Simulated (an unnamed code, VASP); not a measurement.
**Two plane-wave programs on Na4F**

INCAR

```
SYSTEM = Na4F
PREC = Accurate
ENCUT = 600
EDIFF = 1E-7
ISMEAR = 0
SIGMA = 0.1
LREAL = .FALSE.
LASPH = .TRUE.
NELM = 60
ALGO = Normal
ISIF = 3
LWAVE = .FALSE.
LCHARG = .FALSE.
GGA = PE
IBRION = 2
NSW = 90
EDIFFG = -0.04
```

File KPOINTS:

```
Automatic mesh
0
G
  4 4 4
  0 0 0
```

The input POSCAR:

```
Na4F
1.0
   -2.8385054200      2.8385054200      2.8385054200
    2.8385054200     -2.8385054200      2.8385054200
    2.8385054200      2.8385054200     -2.8385054200
Na F
4 1
Direct
    0.5000000000      0.5000000000      0.5000000000
    0.0000000000      0.0000000000      0.5000000000
    0.0000000000      0.5000000000      0.0000000000
    0.5000000000      0.0000000000      0.0000000000
    0.0000000000      0.0000000000      0.0000000000
```

Input for the unnamed code:

```yaml
crystal:
  lattice:
    - [-2.83850542, 2.83850542, 2.83850542]
    - [2.83850542, -2.83850542, 2.83850542]
    - [2.83850542, 2.83850542, -2.83850542]
  atoms:
    - { symbol: Na, position: [0.5, 0.5, 0.5] }
    - { symbol: Na, position: [0.0, 0.0, 0.5] }
    - { symbol: Na, position: [0.0, 0.5, 0.0] }
    - { symbol: Na, position: [0.5, 0.0, 0.0] }
    - { symbol: F, position: [0.0, 0.0, 0.0] }
basis:
  ecutwfc: 420
kpoints:
  mp_grid: { grid: [4, 4, 4] }
hamiltonian:
  xc: pbe
scf:
  occupations: { method: gaussian, width: 0.1 }
  lower_state_search: "off"
output:
  forces: true
  stress: true
  eigenvalues: true
relax:
  adjacent_minimum: "off"
  f_tol: 0.04
  max_steps: 70
  cell: { stress_tol: 0.4 }
```

Alike in both runs: task relaxation of cell and atoms; functional PBE; k mesh 4 × 4 × 4; occupations gaussian, width 0.1 eV; no spin polarisation.

```csv
,VASP,unnamed code
version,VASP 6.6.1,unnamed code
potentials or method,"VASP PAW PBE potentials, release 64 (Na_pv, F), cutoff 600 eV","scalar-relativistic, plane waves, PAW"
valence electrons in the cell,35,43
```

The unnamed code gave:

- gap on the k mesh at the Fermi level, each at its own relaxed structure (eV): none
- relaxed volume (Å³/atom): 25.83
- relaxed cell length with the largest relative difference (Å): 5.515

Question: Which values does VASP return?

Answer: gap on the k mesh at the Fermi level, each at its own relaxed structure (eV): none; relaxed volume (Å³/atom): 25.12; relaxed cell length with the largest relative difference (Å): 5.464.

A gap of «none» marks a metal or a gap that the smearing closes. VASP's potentials hold 35 valence electrons a cell and the unnamed code's 43, so a difference there can come from the potentials and not from the codes.

The k mesh is coarse, so the values compare programs but aren't converged. Noted on VASP's run: the volume moved by over 15 %.

How long it took:

- unnamed code: 12 s of wall time on 1 thread of an Arm Neoverse V1, started by `dft run input.yaml --threads 1 --pin off --max-ram 2048MiB --backend cpu --events-out ev --progress --plain --runs-dir out`.

Each run was timed once on a host shared with other jobs, which can slow it. The unnamed code's time covers its whole relaxation, of 7 steps. The unnamed code was a development build.
